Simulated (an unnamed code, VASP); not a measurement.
InSb: VASP beside the unnamed code

```
In Sb
1.0
    -0.01746    3.26233    3.29481
     3.26233   -0.01746    3.29481
     3.24487    3.24487    0.00000
In Sb
1 1
Direct
  0.99912 0.99912 0.00088
  0.25088 0.25088 0.24912
```

Change from the starting cell: strained cell.

Alike in both runs: functional r2SCAN; k mesh 10 × 10 × 10; occupations gaussian, width 0.1 eV; no spin polarisation.

The unnamed code relaxed the structure, and its values are those at the end. VASP's run is a single point on that final structure, the one shown.

```csv
,VASP,unnamed code
version,VASP 6.6.1,unnamed code
potentials or method,"VASP PAW PBE potentials, release 64 (In_d, Sb)","scalar-relativistic, plane waves, PAW"
plane-wave cutoff (eV),550,500
valence electrons in the cell,18,28
```

```tsv
	VASP	unnamed code	unnamed code less VASP
gap on the k mesh at the Fermi level (eV)	none	none	-
pressure (GPa)	0.2	0.2	+0.02
```

VASP's potentials were made for PBE, not for r2SCAN. A gap of «none» marks a metal or a gap that the smearing closes. VASP's potentials hold 18 valence electrons a cell and the unnamed code's 28, so a difference there can come from the potentials and not from the codes. The unnamed code's warnings: stress scf threshold loose.

Neither program's run includes spin-orbit coupling.

How long it took:

|  | VASP | unnamed code |
| --- | --- | --- |
| wall time | not given | 51 s |
| run on | 1 core | 4 threads |
| processor | virtual AMD Turin | Arm Neoverse V1 |
| launch command | `mpirun -np 1 vasp_std > vasp.out` | `dft run input.yaml --threads 4 --pin off --max-ram 8192MiB --backend cpu --events-out ev --progress --plain --runs-dir out` |

Each run was timed once on a shared host, so it is rough. The unnamed code's time covers its whole relaxation, of 3 steps. The unnamed code was a development build.
